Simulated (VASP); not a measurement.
# SnSeS in VASP: single point with PBE0

Aim: the single point of SnSeS with PBE0.

Everything below comes from runs of VASP 6.6.1. Logs are shortened: lines on timing, memory, paths and dates and some standing lists are left out, and cuts for length are marked.

## 1. The cell of the first run

The cell holds a slab with vacuum, 3 atoms: a = 3.673 Å, b = 3.673 Å, c = 30.329 Å, α = 90.00°, β = 90.00°, γ = 120.00°.

## 2. Single point, PBE0

The input, POSCAR:

```
SnSeS
1.0
    3.6726056542      0.0000000000      0.0000000000
   -1.8363028271      3.1805697946      0.0000000000
    0.0000000000      0.0000000000     30.3293154784
Sn S Se
1 1 1
Direct
    0.3333333333      0.6666666667      0.2984291851
    0.6666666667      0.3333333333      0.3503638057
    0.6666666667      0.3333333333      0.2414348161
```

The input, INCAR.step1:

```
PREC     = Accurate       # precision mode
ENCUT    = 400            # plane-wave cutoff, eV
EDIFF    = 1E-5           # SCF threshold, eV
ISMEAR   = 0              # smearing method
SIGMA    = 0.01           # smearing width, eV
LREAL    = False          # projectors in reciprocal space
LASPH    = True           # aspherical terms in the spheres
NELM     = 120            # most SCF steps
ALGO     = Normal         # electronic algorithm
ISIF     = 2              # what is computed and relaxed
LWAVE    = True           # write WAVECAR
LCHARG   = False          # write CHGCAR
LDIPOL   = True         
IDIPOL   = 3            
DIPOL    = 0.5 0.5 0.297
GGA      = PE             # functional
NBANDS   = 20             # bands
GGA_COMPAT= False        
NELMDL   = -8
```

The input, INCAR.step2:

```
PREC     = Accurate       # precision mode
ENCUT    = 400            # plane-wave cutoff, eV
EDIFF    = 1E-6           # SCF threshold, eV
ISMEAR   = 0              # smearing method
SIGMA    = 0.01           # smearing width, eV
LREAL    = False          # projectors in reciprocal space
LASPH    = True           # aspherical terms in the spheres
NELM     = 120            # most SCF steps
ALGO     = Normal         # electronic algorithm
ISIF     = 2              # what is computed and relaxed
LWAVE    = False          # write WAVECAR
LCHARG   = False          # write CHGCAR
LDIPOL   = True         
IDIPOL   = 3            
DIPOL    = 0.5 0.5 0.297
GGA      = PE             # functional
LHFCALC  = True           # exact exchange
AEXX     = 0.25           # exact-exchange fraction
PRECFOCK = Normal       
ISTART   = 1            
NBANDS   = 20             # bands
GGA_COMPAT= False
```

The input, KPOINTS:

```
Automatic mesh
0
Gamma
  6 6 1
```

Potentials or basis: VASP PAW PBE potentials, release 64 (Sn_d, S, Se).

Launch:

```console
$ cat potpaw_PBE.64/Sn_d/POTCAR potpaw_PBE.64/S/POTCAR potpaw_PBE.64/Se/POTCAR > POTCAR
$ cp INCAR.step1 INCAR
$ mpirun -np 1 vasp_std > vasp.out
$ cp INCAR.step2 INCAR
$ mpirun -np 1 vasp_std > vasp.out
```

OUTCAR:

```text
PREC = Accurate
   ENCUT = 400
   EDIFF = 1E-6
   ISMEAR = 0
   LREAL = False
   LASPH = True
   NELM = 120
   ISIF = 2
   GGA = PE
   LHFCALC = True
   AEXX = 0.25
   PRECFOCK = Normal
   ISTART = 1

 ion  position               nearest neighbor table
   1  0.333  0.667  0.298-   2 2.64   2 2.64   2 2.64   3 2.74   3 2.74   3 2.74
   2  0.667  0.333  0.350-   1 2.64   1 2.64   1 2.64
   3  0.667  0.333  0.241-   1 2.74   1 2.74   1 2.74

  LATTYP: Found a hexagonal cell.
 ALAT       =     3.6726056542
 C/A-ratio  =     8.2582554007

  Lattice vectors:

 A1 = (   3.6726056542,   0.0000000000,   0.0000000000)
 A2 = (  -1.8363028271,   3.1805697946,   0.0000000000)
 A3 = (   0.0000000000,   0.0000000000,  30.3293154784)

Analysis of symmetry for initial positions (statically):
=====================================================================
 Subroutine PRICEL returns:
 Original cell was already a primitive cell.

 Routine SETGRP: Setting up the symmetry group for a
 hexagonal supercell.

 Subroutine GETGRP returns: Found  6 space group operations
 (whereof  6 operations were pure point group operations)
 out of a pool of 24 trial point group operations.

The static configuration has the point symmetry C_3v.

Analysis of symmetry for dynamics (positions and initial velocities):
=====================================================================
 Subroutine PRICEL returns:
 Original cell was already a primitive cell.

 Routine SETGRP: Setting up the symmetry group for a
 hexagonal supercell.

 Subroutine GETGRP returns: Found  6 space group operations
 (whereof  6 operations were pure point group operations)
 out of a pool of 24 trial point group operations.

The dynamic configuration has the point symmetry C_3v.

 Subroutine INISYM returns: Found  6 space group operations
 (whereof  6 operations are pure point group operations),
 and found     1 'primitive' translations

----------------------------------------------------------------------------------------

                                     Primitive cell

  volume of cell :     354.2761

  direct lattice vectors                    reciprocal lattice vectors
     3.672605654  0.000000000  0.000000000     0.272286244  0.157204536  0.000000000
    -1.836302827  3.180569795  0.000000000     0.000000000  0.314409073  0.000000000
     0.000000000  0.000000000 30.329315478     0.000000000  0.000000000  0.032971400

  length of vectors
     3.672605654  3.672605654 30.329315478     0.314409073  0.314409073  0.032971400

  position of ions in fractional coordinates (direct lattice)
     0.333333333  0.666666667  0.298429185
     0.666666667  0.333333333  0.350363806
     0.666666667  0.333333333  0.241434816

  ion indices of the primitive-cell ions
   primitive index   ion index
                 1           1
                 2           2
                 3           3

----------------------------------------------------------------------------------------

 KPOINTS: Automatic mesh

Automatic generation of k-mesh.
 Grid dimensions read from file:
 generate k-points for:    6    6    1

 Generating k-lattice:

  Cartesian coordinates                     Fractional coordinates (reciprocal lattice)
     0.045381041  0.026200756  0.000000000     0.166666667  0.000000000  0.000000000
     0.000000000  0.052401512  0.000000000     0.000000000  0.166666667  0.000000000
     0.000000000  0.000000000  0.032971400     0.000000000  0.000000000  1.000000000

  Length of vectors
     0.052401512  0.052401512  0.032971400

  Shift w.r.t. Gamma in fractional coordinates (k-lattice)
     0.000000000  0.000000000  0.000000000

 Subroutine IBZKPT returns following result:
 ===========================================

 Found      7 irreducible k-points:

 Following reciprocal coordinates:
            Coordinates               Weight
  0.000000  0.000000  0.000000      1.000000
  0.166667  0.000000  0.000000      6.000000
  0.333333  0.000000  0.000000      6.000000
  0.500000  0.000000  0.000000      3.000000
  0.166667  0.166667  0.000000      6.000000
  0.333333  0.166667  0.000000     12.000000
  0.333333  0.333333  0.000000      2.000000
   k-points           NKPTS =      7   k-points in BZ     NKDIM =     36   number of bands    NBANDS=     20
   number of dos      NEDOS =    301   number of ions     NIONS =      3
   total plane-waves  NPLWV = 115200
   dimension x,y,z NGX =    24 NGY =   24 NGZ =  200
   dimension x,y,z NGXF=    48 NGYF=   48 NGZF=  400
   ions per type =               1   1   1
   NGX,Y,Z   is equivalent  to a cutoff of  10.86, 10.86, 10.96 a.u.
   NGXF,Y,Z  is equivalent  to a cutoff of  21.73, 21.73, 21.93 a.u.
 SYSTEM =  unknown system
   PREC   = accura    normal or accurate (medium, high low for compatibility)
   ISTART =      1    job   : 0-new  1-cont  2-samecut
   ICHARG =      0    charge: 1-file 2-atom 10-const
   ISPIN  =      1    spin polarized calculation?
   LNONCOLLINEAR =      F non collinear calculations
   LSORBIT =      F    spin-orbit coupling
   LASPH  =      T    aspherical Exc in radial PAW
   ENCUT  =  400.0 eV  29.40 Ry    5.42 a.u.   5.99  5.99 49.46*2*pi/ulx,y,z
   NELM   =    120;   NELMIN=  2; NELMDL=  0     # of ELM steps
   EDIFF  = 0.1E-05   stopping-criterion for ELM
   LREAL  =      F    real-space projection
   EDIFFG = 0.1E-04   stopping-criterion for IOM
   NSW    =      0    number of steps for IOM
   IBRION =     -1    ionic relax: 0-MD 1-quasi-New 2-CG
   NFREE  =      0    steps in history (QN), initial steepest desc. (CG)
   ISIF   =      2    stress and relaxation
   ISYM   =      3    0-nonsym 1-usesym 2-fastsym
   POTIM  = 0.5000    time-step for ionic-motion
   TEBEG  =    0.0;   TEEND  =   0.0 temperature during run
   PSTRESS=    0.0 pullay stress
   NELECT =      26.0000    total number of electrons
   NUPDOWN=      -1.0000    fix difference up-down
   EMIN   =  10.00;   EMAX   =-10.00  energy-range for DOS
   EFERMI =   0.00;   METHOD = LEGACY
   ISMEAR =     0;   SIGMA  =   0.01  broadening in eV -4-tet -1-fermi 0-gaus
   EFERMI_NEDOS =   21; number of points for ismear=-14 and -15
   IALGO  =     38    algorithm
   IMIX   =      1    mixing-type and parameters
     AMIX     =   0.40;   BMIX     =  1.00
     AMIX_MAG =   1.60;   BMIX_MAG =  1.00
  volume/ion in A,a.u.               =     118.09       796.92
  Fermi-wavevector in a.u.,A,eV,Ry     =   0.685412  1.295242  6.391884  0.469790
  Thomas-Fermi vector in A             =   1.765346
   LORBIT       =      0    0 simple, 1 ext, 2 COOP (PROOUT), +10 PAW based schemes
   GGA     = PE    functional components
   LHFCALC =     T    Hartree Fock is set to
   PRECFOCK=normal    Normal, Fast or Accurate (Low or Medium for compatibility)
   ENCUT4O =  -1.0   cutoff for four orbital integrals eV
   NKREDX  =     1    reduce k-point grid by
   NKREDY  =     1    reduce k-point grid by
   NKREDZ  =     1    reduce k-point grid by
   AEXX    =    0.2500 exact exchange contribution
   HFSCREEN=    0.0000 screening length (either q_TF or 0.3 A-1)
   HFSCREENC=   0.0000 screening length for correlation (either q_TF or 0.3 A-1)
   ENCUTFOCK=  -1.0 apply spherical cutoff to Coloumb kernel
   IVDW    =     0    specifies the selected vdW correction
   LEPSILON=     F    determine dielectric tensor
   LRPA    =     F    only Hartree local field effects (RPA)
 non-spin polarized calculation
 Gauss-broadening in eV      SIGMA  =   0.01
  energy-cutoff  :      400.00
  volume of cell :      354.28
 maximum number of plane-waves:      6528
 NGX is ok and might be reduce to    24
  NGX = 18; NGY = 18; NGZ =150

 number of electron      26.0000007 magnetization

 dipolmoment           0.000000      0.000000      0.022803 electrons x Angstroem

 Free energy of the ion-electron system (eV)
  ---------------------------------------------------
  ext. energy  EPLUGINS =         0.00000000
  ---------------------------------------------------
  free energy    TOTEN  =       -15.94612919 eV

  energy without entropy =      -15.94612919  energy(sigma->0) =      -15.94612919

 E-fermi :  -4.3561     XC(G=0):  -1.7760

 val. band max:       -4.4050904043   @ k =   0.0000   0.0000   0.0000
 cond. band min:      -2.8595372691   @ k =   0.5000   0.0000   0.0000
 fundamental gap:      1.5455531352
 Fermi energy:        -4.3560985592

 k-point     1 :       0.0000    0.0000    0.0000
  band No.  band energies     occupation
      1     -28.4369      2.00000
      2     -28.4369      2.00000
      3     -28.3460      2.00000
      4     -28.3460      2.00000
      5     -28.3377      2.00000
      6     -20.0265      2.00000
[... 12 lines left out ...]
     19       2.3255      0.00000
     20       2.3836      0.00000

 k-point     2 :       0.1667    0.0000    0.0000
  band No.  band energies     occupation
      1     -28.4428      2.00000
      2     -28.4192      2.00000
      3     -28.3630      2.00000
      4     -28.3492      2.00000
      5     -28.3273      2.00000
      6     -19.7101      2.00000
[... 12 lines left out ...]
     19       2.7087      0.00000
     20       2.7856      0.00000

 k-point     3 :       0.3333    0.0000    0.0000
  band No.  band energies     occupation
      1     -28.4565      2.00000
      2     -28.3962      2.00000
      3     -28.3835      2.00000
      4     -28.3557      2.00000
      5     -28.3051      2.00000
      6     -18.9111      2.00000
[... 12 lines left out ...]
     19       3.7484      0.00000
     20       3.9087      0.00000

 k-point     4 :       0.5000    0.0000    0.0000
  band No.  band energies     occupation
      1     -28.4640      2.00000
      2     -28.4124      2.00000
      3     -28.3657      2.00000
      4     -28.3587      2.00000
      5     -28.2937      2.00000
      6     -18.3595      2.00000
[... 12 lines left out ...]
     19       4.7473      0.00000
     20       5.5744      0.00000

 k-point     5 :       0.1667    0.1667    0.0000
  band No.  band energies     occupation
      1     -28.4454      2.00000
      2     -28.4001      2.00000
      3     -28.3854      2.00000
      4     -28.3566      2.00000
      5     -28.3107      2.00000
      6     -19.1431      2.00000
[... 12 lines left out ...]
     19       3.4821      0.00000
     20       3.5539      0.00000

 k-point     6 :       0.3333    0.1667    0.0000
  band No.  band energies     occupation
      1     -28.4471      2.00000
      2     -28.4056      2.00000
      3     -28.3807      2.00000
      4     -28.3656      2.00000
      5     -28.2958      2.00000
      6     -18.3876      2.00000
[... 12 lines left out ...]
     19       4.6336      0.00000
     20       5.1015      0.00000

 k-point     7 :       0.3333    0.3333    0.0000
  band No.  band energies     occupation
      1     -28.4262      2.00000
      2     -28.4038      2.00000
      3     -28.3933      2.00000
      4     -28.3767      2.00000
      5     -28.2941      2.00000
      6     -18.0890      2.00000
[... 12 lines left out ...]
     19       5.5906      0.00000
     20       5.6268      0.00000

------------------------ aborting loop because EDIFF is reached ----------------------------------------

 vacuum level on the upper side and lower side of the slab       (xc-potential included)         0.166        -0.180

  FORCE on cell =-STRESS in cart. coord.  units (eV):
  Direction    XX          YY          ZZ          XY          YZ          ZX
  --------------------------------------------------------------------------------------
  -------------------------------------------------------------------------------------
  Total       -0.5575778     -0.5575778     -0.8997457      0.0000000      0.0000000      0.0000000
  in kB       -2.5215887     -2.5215887     -4.0690077      0.0000000      0.0000000      0.0000000
  external PRESSURE =      -3.0373950 kB  Pullay stress =       0.0000000 kB

 VOLUME and BASIS-vectors are now :
 -----------------------------------------------------------------------------
  energy-cutoff  :      400.00
  volume of cell :      354.28
      direct lattice vectors                 reciprocal lattice vectors
     3.672605654  0.000000000  0.000000000     0.272286244  0.157204536  0.000000000
    -1.836302827  3.180569795  0.000000000     0.000000000  0.314409073  0.000000000
     0.000000000  0.000000000 30.329315478     0.000000000  0.000000000  0.032971400

 POSITION                                       TOTAL-FORCE (eV/Angst)
 -----------------------------------------------------------------------------------
     -0.00000      2.12038      9.05115        -0.000000     -0.000000     -0.001605
      1.83630      1.06019     10.62629        -0.000000      0.000000     -0.247223
      1.83630      1.06019      7.32255         0.000000      0.000000      0.248829
 -----------------------------------------------------------------------------------
    total drift:                                0.000000      0.000000     -0.000500

  FREE ENERGIE OF THE ION-ELECTRON SYSTEM (eV)
  ---------------------------------------------------
  free  energy   TOTEN  =       -15.9461291929 eV

  energy  without entropy=      -15.9461291929  energy(sigma->0) =      -15.94612919

 vacuum level on the upper side and lower side of the slab         2.383         2.030
```

Wall time 14 min (1 thread of Intel Xeon Platinum 8375C at 2.90GHz (Ice Lake), shared host); peak memory 0.38 GiB.

What came out:

| Property | Result |
| --- | --- |
| Free energy | -15.9461 eV |
| Largest force | 0.249 eV/Å |
| Band gap on the k mesh | 1.55 eV (least direct gap 1.97 eV) |

Forces on the atoms (eV/Å):
```
Sn   0.000  0.000 -0.002
S    0.000  0.000 -0.247
Se   0.000  0.000  0.249
```

Caveat: the PAW data sets were made with another functional, which shifts forces and pressure a little; spin-orbit coupling is left out, which moves the levels of the heavy elements.
